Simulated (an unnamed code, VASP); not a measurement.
**Two plane-wave programs on Al4FeCo3**

The input POSCAR:

```
Al4FeCo3
1.0
   -2.8541907000      2.8541907000      2.8541907000
    2.8541907000     -2.8541907000      2.8541907000
    2.8541907000      2.8541907000     -2.8541907000
Al Fe Co
4 1 3
Direct
    0.0000000000      0.5000000000      0.0000000000
    0.5000000000      0.5000000000      0.5000000000
    0.0000000000      0.0000000000      0.5000000000
    0.5000000000      0.0000000000      0.0000000000
    0.0000000000      0.0000000000      0.0000000000
    0.5000000000      0.0000000000      0.5000000000
    0.5000000000      0.5000000000      0.0000000000
    0.0000000000      0.5000000000      0.5000000000
```

INCAR.step1

```
  PREC = Accurate
  ENCUT = 520
  ISMEAR = 0
  SIGMA = 0.1
  LREAL = False
  LASPH = True
  NELM = 60
  NBANDS = 34
  GGA = PE
  ALGO = Normal
  EDIFF = 1E-4
  LWAVE = True
  LCHARG = False
```

File INCAR.step2:

```
  PREC = Accurate
  ENCUT = 520
  EDIFF = 1E-6
  ISMEAR = 0
  SIGMA = 0.1
  LREAL = False
  LASPH = True
  NELM = 60
  ALGO = Normal
  ISIF = 2
  LWAVE = False
  LCHARG = False
  METAGGA = R2SCAN
  LMIXTAU = True
  NBANDS = 34
  ISTART = 1
```

KPOINTS

```
Automatic mesh
0
Gamma
  10 10 10
```

Input for the unnamed code:

```yaml
crystal:
  lattice:
    - [-2.8541907, 2.8541907, 2.8541907]
    - [2.8541907, -2.8541907, 2.8541907]
    - [2.8541907, 2.8541907, -2.8541907]
  atoms:
    - { symbol: Al, position: [0.0, 0.5, 0.0] }
    - { symbol: Al, position: [0.5, 0.5, 0.5] }
    - { symbol: Al, position: [0.0, 0.0, 0.5] }
    - { symbol: Al, position: [0.5, 0.0, 0.0] }
    - { symbol: Fe, position: [0.0, 0.0, 0.0] }
    - { symbol: Co, position: [0.5, 0.0, 0.5] }
    - { symbol: Co, position: [0.5, 0.5, 0.0] }
    - { symbol: Co, position: [0.0, 0.5, 0.5] }
basis:
  ecutwfc: 500
kpoints:
  mp_grid: { grid: [10, 10, 10] }
  band_path:
    path:
      - [[0.0, 0.0, 0.0], [0.5, -0.5, 0.5], [0.0, 0.0, 0.5], [0.0, 0.0, 0.0], [0.25, 0.25, 0.25], [0.5, -0.5, 0.5]]
      - [[0.25, 0.25, 0.25], [0.0, 0.0, 0.5]]
    npoints: 14
hamiltonian:
  xc: r2scan
scf:
  occupations: { method: gaussian, width: 0.1 }
  n_extra_bands: 20
output:
  forces: true
  stress: true
  eigenvalues: true
  populations: true
  dos: { projected: true, de: 0.02, nscf_kmesh: { grid: [12, 12, 12] } }
  bader: true
  write_density: true
  write_potential: true
  elf: true
  volumetric_format: npy
```

Alike in both runs: task single point; functional r2SCAN; k mesh 10 × 10 × 10; occupations gaussian, width 0.1 eV; no spin polarisation.

|  | VASP | unnamed code |
| --- | --- | --- |
| version | VASP 6.6.1 | unnamed code |
| potentials or method | VASP PAW PBE potentials, release 64 (Al, Fe, Co) | scalar-relativistic, plane waves, PAW |
| plane-wave cutoff (eV) | 520 | 500 |
| valence electrons in the cell | 47 | 79 |

|  | VASP | unnamed code | unnamed code less VASP |
| --- | --- | --- | --- |
| gap on the k mesh at the Fermi level (eV) | none | none | - |
| pressure (GPa) | -5.8 | -5.5 | +0.32 |

VASP's potentials were made for PBE, not for r2SCAN. A gap of «none» marks a metal or a gap that the smearing closes. The functional is the same, so the differences come from potentials, cutoffs and numerics. VASP's potentials hold 47 valence electrons a cell and the unnamed code's 79, so a difference there can come from the potentials and not from the codes.

Cost of the runs:

- unnamed code: 30 s of wall time on 4 threads of an Intel Xeon 6975P-C (Granite Rapids), started by `dft run input.yaml --threads 4 --pin off --max-ram 8192MiB --backend cpu --events-out ev --progress --plain --runs-dir out`.

Each run was timed once on a host shared with other jobs, which can slow it. A run may also have computed things that aren't shown. The unnamed code was a development build. These times show the scale of the cost.
